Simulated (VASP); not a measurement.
# Mg12H (a cell with a defect) in VASP: single point with PBE

Aim: the single point of Mg12H (a cell with a defect) with PBE.

Everything below comes from runs of VASP 6.6.1. Logs are shortened: lines on timing, memory, paths and dates and some standing lists are left out, and cuts for length are marked.

### 1 The cell of the first run

The cell holds a defect, 13 atoms: a = 6.420 Å, b = 9.630 Å, c = 5.213 Å, α = 90.00°, β = 90.00°, γ = 120.00°.

### 2 Single point, PBE

The input, INCAR:

```
SYSTEM = Mg12H
PREC = Accurate ; ENCUT = 520
EDIFF = 1E-6 ; ISMEAR = -1
SIGMA = 0.1 ; LREAL = .FALSE.
LASPH = .TRUE. ; NELM = 120
ALGO = Normal ; ISIF = 2
LWAVE = .FALSE. ; LCHARG = .TRUE.
GGA = PE ; LELF = .TRUE.
LVHAR = .TRUE. ; NBANDS = 24
GGA_COMPAT = .FALSE.
```

The input, KPOINTS:

```
Automatic mesh
0
G
  3 2 3
  0 0 0
```

The input, POSCAR:

```
Mg12H
1.0
    6.4200000000      0.0000000000      0.0000000000
   -4.8150000000      8.3398250000      0.0000000000
    0.0000000000      0.0000000000      5.2130400000
Mg H
12 1
Direct
    0.0237667790      0.0372549784     -0.0766347467
    0.1425076733      0.2027620484      0.4744448537
   -0.0253797502      0.3110616829      0.0272393843
    0.1898677054      0.5691486332      0.5132322023
    0.0298876101      0.7302551313      0.0044120130
    0.0996899937      0.8567206146      0.5004949128
    0.5250758765      0.0061032456      0.0620942866
    0.6947385750      0.2338778092      0.4876808925
    0.5031656364      0.3293714197      0.0662569249
    0.6553398362      0.5616784525      0.4651412611
    0.4821434604      0.6217156835     -0.0009591333
    0.6801421485      0.8758696975      0.4777442721
    0.3165483604      0.0534663497      0.2273913110
```

Potentials or basis: VASP PAW PBE potentials, release 64 (Mg, H).

Launch:

```bash
> cat potpaw_PBE.64/Mg/POTCAR potpaw_PBE.64/H/POTCAR > POTCAR
> mpirun -np 1 vasp_std > vasp.out
```

OUTCAR:

```text
SYSTEM = Mg12H
   PREC = Accurate
   ENCUT = 520
   EDIFF = 1E-6
   ISMEAR = -1
   LREAL = .FALSE.
   LASPH = .TRUE.
   NELM = 120
   ISIF = 2
   GGA = PE

 ion  position               nearest neighbor table
   1  0.024  0.037  0.923-   2 2.72   3 2.86   6 2.99   5 3.01  12 3.04   9 3.05   7 3.15   2 3.19
                             7 3.45  12 3.49   6 3.63
   2  0.143  0.203  0.474-   1 2.72   9 2.92   3 2.97   8 3.04  12 3.06   1 3.19   6 3.21  10 3.38
                             4 3.39   8 3.41   3 3.42
   3  0.975  0.311  0.027-   1 2.86   8 2.86   7 2.92   2 2.97   9 3.13  11 3.14   8 3.22   9 3.31
                             4 3.33   2 3.42   4 3.44
   4  0.190  0.569  0.513-  10 3.04  11 3.04  12 3.06   6 3.10  11 3.16   8 3.21   3 3.33   2 3.39
                            10 3.41   5 3.41   3 3.44   5 3.48
   5  0.030  0.730  0.004-   6 2.80   6 2.84   7 2.97   1 3.01  11 3.13  10 3.21   4 3.41   4 3.48
                            10 3.52  11 3.54
   6  0.100  0.857  0.500-  13 2.22  12 2.79   5 2.80   5 2.84  10 2.85   1 2.99   4 3.10   2 3.21
                             7 3.29   1 3.63  12 3.64
   7  0.525  0.006  0.062-  13 1.83  12 2.92   3 2.92   8 2.92   5 2.97   1 3.15   9 3.19   6 3.29
                             1 3.45   8 3.55  11 3.59  12 3.62
   8  0.695  0.234  0.488-   3 2.86   9 2.88   7 2.92   2 3.04   4 3.21   3 3.22  10 3.29  12 3.40
                             2 3.41   7 3.55   9 3.55
   9  0.503  0.329  0.066-  10 2.85   8 2.88  11 2.91   2 2.92   1 3.05   3 3.13   7 3.19   3 3.31
                             8 3.55
  10  0.655  0.562  0.465-   9 2.85  11 2.85   6 2.85  12 2.95   4 3.04  11 3.16   5 3.21   8 3.29
                             2 3.38   4 3.41   5 3.52
  11  0.482  0.622  0.999-  10 2.85   9 2.91   4 3.04   5 3.13   3 3.14  10 3.16   4 3.16  12 3.27
                            12 3.45   5 3.54   7 3.59
  12  0.680  0.876  0.478-   6 2.79   7 2.92  10 2.95   1 3.04   4 3.06   2 3.06  11 3.27   8 3.40
                            11 3.45   1 3.49   7 3.62   6 3.64
  13  0.317  0.053  0.227-   7 1.83   6 2.22

  LATTYP: Found a simple monoclinic cell.
 ALAT       =     6.4200000000
 B/A-ratio  =     0.8120000000
 C/A-ratio  =     1.3228757108
 COS(beta)  =    -0.1889822286

  Lattice vectors:

 A1 = (   6.4200000000,   0.0000000000,   0.0000000000)
 A2 = (   0.0000000000,   0.0000000000,   5.2130400000)
 A3 = (  -1.6050000000,  -8.3398250000,   0.0000000000)

Analysis of symmetry for initial positions (statically):
=====================================================================
 Subroutine PRICEL returns:
 Original cell was already a primitive cell.

 Routine SETGRP: Setting up the symmetry group for a
 simple monoclinic supercell.

 Subroutine GETGRP returns: Found  1 space group operations
 (whereof  1 operations were pure point group operations)
 out of a pool of  4 trial point group operations.

The static configuration has the point symmetry C_1 .

Analysis of symmetry for dynamics (positions and initial velocities):
=====================================================================
 Subroutine PRICEL returns:
 Original cell was already a primitive cell.

 Routine SETGRP: Setting up the symmetry group for a
 simple monoclinic supercell.

 Subroutine GETGRP returns: Found  1 space group operations
 (whereof  1 operations were pure point group operations)
 out of a pool of  4 trial point group operations.

The dynamic configuration has the point symmetry C_1 .

 Subroutine INISYM returns: Found  1 space group operations
 (whereof  1 operations are pure point group operations),
 and found     1 'primitive' translations

----------------------------------------------------------------------------------------

                                     Primitive cell

  volume of cell :     279.1149

  direct lattice vectors                    reciprocal lattice vectors
     6.420000000  0.000000000  0.000000000     0.155763240  0.089929945  0.000000000
    -4.815000000  8.339825000  0.000000000     0.000000000  0.119906593  0.000000000
     0.000000000  0.000000000  5.213040000     0.000000000  0.000000000  0.191826650

  length of vectors
[... 67 lines left out ...]
|        whereas your k-lattice is hexagonal.                                 |
|                                                                             |
|     Results are often still useful ...                                      |
|                                                                             |
 -----------------------------------------------------------------------------

 Subroutine IBZKPT returns following result:
 ===========================================

 Found     10 irreducible k-points:

 Following reciprocal coordinates:
            Coordinates               Weight
  0.000000  0.000000  0.000000      1.000000
  0.333333  0.000000  0.000000      2.000000
  0.000000  0.500000  0.000000      1.000000
  0.333333  0.500000  0.000000      2.000000
  0.000000  0.000000  0.333333      2.000000
  0.333333  0.000000  0.333333      2.000000
 -0.333333  0.000000  0.333333      2.000000
  0.000000  0.500000  0.333333      2.000000
  0.333333  0.500000  0.333333      2.000000
 -0.333333  0.500000  0.333333      2.000000
   k-points           NKPTS =     10   k-points in BZ     NKDIM =     10   number of bands    NBANDS=     24
   number of dos      NEDOS =    301   number of ions     NIONS =     13
   total plane-waves  NPLWV = 138240
   dimension x,y,z NGX =    48 NGY =   72 NGZ =   40
   dimension x,y,z NGXF=    96 NGYF=  144 NGZF=   80
   ions per type =              12   1
   NGX,Y,Z   is equivalent  to a cutoff of  12.43, 12.43, 12.76 a.u.
   NGXF,Y,Z  is equivalent  to a cutoff of  24.86, 24.86, 25.51 a.u.
 SYSTEM =  Mg12H
   PREC   = accura    normal or accurate (medium, high low for compatibility)
   ISTART =      0    job   : 0-new  1-cont  2-samecut
   ICHARG =      2    charge: 1-file 2-atom 10-const
   ISPIN  =      1    spin polarized calculation?
   LNONCOLLINEAR =      F non collinear calculations
   LSORBIT =      F    spin-orbit coupling
   LASPH  =      T    aspherical Exc in radial PAW
   ENCUT  =  520.0 eV  38.22 Ry    6.18 a.u.  11.94 17.91  9.69*2*pi/ulx,y,z
   NELM   =    120;   NELMIN=  2; NELMDL= -5     # of ELM steps
   EDIFF  = 0.1E-05   stopping-criterion for ELM
   LREAL  =      F    real-space projection
   EDIFFG = 0.1E-04   stopping-criterion for IOM
   NSW    =      0    number of steps for IOM
   IBRION =     -1    ionic relax: 0-MD 1-quasi-New 2-CG
   NFREE  =      0    steps in history (QN), initial steepest desc. (CG)
   ISIF   =      2    stress and relaxation
   ISYM   =      2    0-nonsym 1-usesym 2-fastsym
   POTIM  = 0.5000    time-step for ionic-motion
   TEBEG  =    0.0;   TEEND  =   0.0 temperature during run
   PSTRESS=    0.0 pullay stress
   NELECT =      25.0000    total number of electrons
   NUPDOWN=      -1.0000    fix difference up-down
   EMIN   =  10.00;   EMAX   =-10.00  energy-range for DOS
   EFERMI =   0.00;   METHOD = LEGACY
   ISMEAR =    -1;   SIGMA  =   0.10  broadening in eV -4-tet -1-fermi 0-gaus
   EFERMI_NEDOS =   21; number of points for ismear=-14 and -15
   IALGO  =     38    algorithm
   IMIX   =      4    mixing-type and parameters
     AMIX     =   0.40;   BMIX     =  1.00
     AMIX_MAG =   1.60;   BMIX_MAG =  1.00
  volume/ion in A,a.u.               =      21.47       144.89
  Fermi-wavevector in a.u.,A,eV,Ry     =   0.732477  1.384180  7.299827  0.536522
  Thomas-Fermi vector in A             =   1.824949
   LORBIT       =      0    0 simple, 1 ext, 2 COOP (PROOUT), +10 PAW based schemes
   GGA     = PE    functional components
   LHFCALC =     F    Hartree Fock is set to
   AEXX    =    0.0000 exact exchange contribution
   IVDW    =     0    specifies the selected vdW correction
   LEPSILON=     F    determine dielectric tensor
   LRPA    =     F    only Hartree local field effects (RPA)
 non-spin polarized calculation
  energy-cutoff  :      520.00
  volume of cell :      279.11
 maximum number of plane-waves:      7549
   NGX = 23   NGY = 35   NGZ = 19

 number of electron      25.0000000 magnetization

 Free energy of the ion-electron system (eV)
  ---------------------------------------------------
  ext. energy  EPLUGINS =         0.00000000
  ---------------------------------------------------
  free energy    TOTEN  =       -18.84805316 eV

  energy without entropy =      -18.60731244  energy(sigma->0) =      -18.72768280

 E-fermi :   2.5514     XC(G=0):  -8.4699

 val. band max:        2.5257239679   @ k =   0.0000   0.0000   0.0000
 cond. band min:       2.5652804218   @ k =  -0.3333   0.5000   0.3333
 fundamental gap:      0.0395564538
 Fermi energy:         2.5514478046

 k-point     1 :       0.0000    0.0000    0.0000
  band No.  band energies     occupation
      1      -4.7945      2.00000
      2      -2.9055      2.00000
      3      -2.2906      2.00000
      4      -1.3617      2.00000
      5      -0.6419      2.00000
      6      -0.0550      2.00000
[... 259 lines left out ...]
     23       6.2988      0.00000
     24       6.4023      0.00000

------------------------ aborting loop because EDIFF is reached ----------------------------------------

  FORCE on cell =-STRESS in cart. coord.  units (eV):
  Direction    XX          YY          ZZ          XY          YZ          ZX
  --------------------------------------------------------------------------------------
  -------------------------------------------------------------------------------------
  Total        3.6451298      3.6925013      5.9245993     -0.2213399      0.4144618      0.7002247
  in kB       20.9237998     21.1957223     34.0084271     -1.2705368      2.3790964      4.0194351
  external PRESSURE =      25.3759831 kB  Pullay stress =       0.0000000 kB

 VOLUME and BASIS-vectors are now :
 -----------------------------------------------------------------------------
  energy-cutoff  :      520.00
  volume of cell :      279.11
      direct lattice vectors                 reciprocal lattice vectors
     6.420000000  0.000000000  0.000000000     0.155763240  0.089929945  0.000000000
    -4.815000000  8.339825000  0.000000000     0.000000000  0.119906593  0.000000000
     0.000000000  0.000000000  5.213040000     0.000000000  0.000000000  0.191826650

 POSITION                                       TOTAL-FORCE (eV/Angst)
 -----------------------------------------------------------------------------------
     -0.02680      0.31070      4.81354         0.227443     -0.752189      0.935702
     -0.06140      1.69100      2.47330         0.165902      0.517216     -0.096665
      4.75930      2.59420      0.14200         0.129686      0.824817     -0.572844
     -1.52150      4.74660      2.67550        -0.376820     -0.286035     -0.035439
     -3.32430      6.09020      0.02300         0.110000     -1.141174     -0.157794
     -3.48510      7.14490      2.60910         0.955757      1.068855      0.002927
      3.34160      0.05090      0.32370         0.182198     -0.331098     -1.028007
      3.33410      1.95050      2.54230        -0.322151     -0.203415      1.090662
      1.64440      2.74690      0.34540         0.157569     -0.195494     -1.082622
      1.50280      4.68430      2.42480         0.383117     -0.525524      0.778199
      0.10180      5.18500      5.20804        -0.407467      0.747673     -0.369772
      0.14920      7.30460      2.49050        -0.615511      0.106056      0.201849
      1.77480      0.44590      1.18540        -0.589725      0.170311      0.333805
 -----------------------------------------------------------------------------------
    total drift:                               -0.000053      0.000110     -0.000088

  FREE ENERGIE OF THE ION-ELECTRON SYSTEM (eV)
  ---------------------------------------------------
  free  energy   TOTEN  =       -18.8480531560 eV

  energy  without entropy=      -18.6073124404  energy(sigma->0) =      -18.72768280
```

Run time: 2.8 min. Hardware: 1 thread of Intel Xeon 8481C, shared host; peak memory 0.38 GiB.

Results:

```yaml
Free_energy: -18.8481 eV
Pressure: 2.5 GPa
Largest_force: 1.434 eV/Å
Band_gap_on_the_k_mesh: zero (an odd number of electrons rules out a gap without spin polarisation)
```

Forces in eV/Å, atoms in the order of the input:
```
Mg   0.227 -0.752  0.936
Mg   0.166  0.517 -0.097
Mg   0.130  0.825 -0.573
Mg  -0.377 -0.286 -0.035
Mg   0.110 -1.141 -0.158
Mg   0.956  1.069  0.003
Mg   0.182 -0.331 -1.028
Mg  -0.322 -0.203  1.091
Mg   0.158 -0.195 -1.083
Mg   0.383 -0.526  0.778
Mg  -0.407  0.748 -0.370
Mg  -0.616  0.106  0.202
H   -0.590  0.170  0.334
```

Stress tensor (GPa, compression positive):
```
 2.09 -0.13  0.40
-0.13  2.12  0.24
 0.40  0.24  3.40
```

Levels at points of the mesh, in eV from the Fermi level:
| k point | band 11 | band 12 | band 13 | band 14 | band 15 | band 16 |
| --- | --- | --- | --- | --- | --- | --- |
| (0.00, 0.00, 0.00) | -0.03 | 0.09 | 0.15 | 0.38 | 0.75 | 1.25 |
| (0.00, 0.50, 0.00) | -0.85 | -0.66 | -0.41 | 0.02 | 1.15 | 1.75 |

Caveat: the k points lie up to 0.40 Å⁻¹ apart, too coarse for converged energies and pressures of a metal.

The gap in the log of VASP goes by the Fermi energy; the results here count the filled bands.